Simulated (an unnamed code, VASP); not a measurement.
## CsBr: VASP beside the unnamed code

Contents of INCAR:

```
SYSTEM = CsBr
PREC = Accurate
ENCUT = 500
EDIFF = 1E-6
ISMEAR = 0
SIGMA = 0.01
LREAL = .False.
LASPH = .True.
NELM = 120
ALGO = Normal
ISIF = 2
LWAVE = .False.
LCHARG = .False.
GGA = PE
NBANDS = 15
GGA_COMPAT = .False.
```

KPOINTS

```
regular mesh
0
Gamma
  4 4 4
  0 0 0
```

POSCAR

```
CsBr
1.0
    0.0000000000      4.1763895322      4.1763895322
    4.1763895322      0.0000000000      4.1763895322
    4.1763895322      4.1763895322      0.0000000000
Cs Br
1 1
Direct
    0.0000000000      0.0000000000      0.0000000000
    0.2500000000      0.2500000000      0.2500000000
```

Input for the unnamed code:

```yaml
crystal:
  lattice:
    - [0.0, 4.1763895322, 4.1763895322]
    - [4.1763895322, 0.0, 4.1763895322]
    - [4.1763895322, 4.1763895322, 0.0]
  atoms:
    - { symbol: Cs, position: [0.0, 0.0, 0.0] }
    - { symbol: Br, position: [0.25, 0.25, 0.25] }
kpoints:
  mp_grid: { grid: [4, 4, 4] }
hamiltonian:
  xc: pbe
scf:
  occupations: { method: fixed }
  n_extra_bands: 4
output:
  forces: true
  stress: true
  eigenvalues: true
```

Alike in both runs: task single point; functional PBE; k mesh 4 × 4 × 4; no spin polarisation.

|  | VASP | unnamed code |
| --- | --- | --- |
| version | VASP 6.6.1 | unnamed code |
| potentials or method | VASP PAW PBE potentials, release 64 (Cs_sv, Br) | plane waves, PAW |
| plane-wave cutoff (eV) | 500 | 420 |
| occupations | gaussian, width 0.01 eV | fixed |
| valence electrons in the cell | 16 | 16 |

|  | VASP | unnamed code | unnamed code less VASP |
| --- | --- | --- | --- |
| gap on the k mesh at the Fermi level (eV) | 3.89 | 3.89 | +0.002 |
| pressure (GPa) | -0.3 | -0.3 | -0.01 |

Spin-orbit coupling is off throughout.

Time and hardware:

- unnamed code: 1.4 s of wall time on 2 threads of an Intel Xeon Platinum 8259CL (Skylake/Cascade Lake), started by `dft run input.yaml --threads 2 --pin off --max-ram 2764MiB --backend cpu --events-out ev --progress --plain --runs-dir out`.

Each time is that of a single run on a shared host, so it is rough. A run may also have computed things that aren't shown. The unnamed code was a development build.
